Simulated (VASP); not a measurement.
## HfMoC2: single point with PBE

HfMoC2:

```
Hf Mo C
1.0
     3.26700   -0.04009    0.05179
    -0.04009    3.25460   -0.01129
     0.07279   -0.01586    4.50440
Hf Mo C
1 1 2
Direct
  0.01873 0.98019 0.98963
  0.52138 0.49563 0.50226
  0.99619 0.01838 0.46968
  0.47560 0.51983 0.03857
```

* Program: VASP 6.6.1
* Task: single point
* Functional: PBE
* Potentials or basis: VASP PAW PBE potentials, release 64 (Hf_pv, Mo_sv, C)
* Cutoff: 520 eV
* k mesh: 5 × 5 × 4
* Occupations: fermi-dirac, width 0.1 eV
* Spin: no spin polarisation
* Dipole correction: no
* Further INCAR settings: ALGO = Normal; EDIFF = 1e-07; NBANDS = 24

The pressure is -8.3 GPa. The largest force is 2.466 eV/Å and the band gap on the k mesh is zero (band 16 reaches 9.56 eV, above the bottom of band 17 at 8.00 eV).

Forces in eV/Å, atoms in the order of the input:
```
Hf  -0.963  1.119 -0.017
Mo  -0.257 -0.032 -0.226
C   -0.095 -0.144  2.105
C    1.315 -0.943 -1.861
```

Stress tensor (GPa, compression positive):
```
-12.64   0.25  -4.34
  0.25 -11.92   0.48
 -4.34   0.48  -0.46
```

Levels at points of the mesh, in eV from the Fermi level:
| k point | band 12 | band 13 | band 14 | band 15 | band 16 | band 17 | band 18 | band 19 | band 20 | band 21 |
| --- | --- | --- | --- | --- | --- | --- | --- | --- | --- | --- |
| (0.00, 0.00, 0.00) | -2.16 | -1.93 | -1.22 | -1.00 | -0.81 | -0.50 | 0.15 | 0.70 | 1.13 | 1.31 |
| (0.00, 0.00, 0.50) | -3.50 | -2.73 | -2.51 | -1.64 | -1.52 | -0.85 | -0.18 | 1.51 | 2.36 | 3.64 |

Wall time 21 s on 1 thread of Intel(R) Xeon(R) 6975P-C (Granite Rapids), on a shared host, peak memory 0.19 GiB.

Caveat: the k points lie up to 0.39 Å⁻¹ apart; spin-orbit coupling is left out, which moves the levels of the heavy elements; forces of over 1 eV/Å act on the atoms, so gaps and moduli don't describe the material at rest.
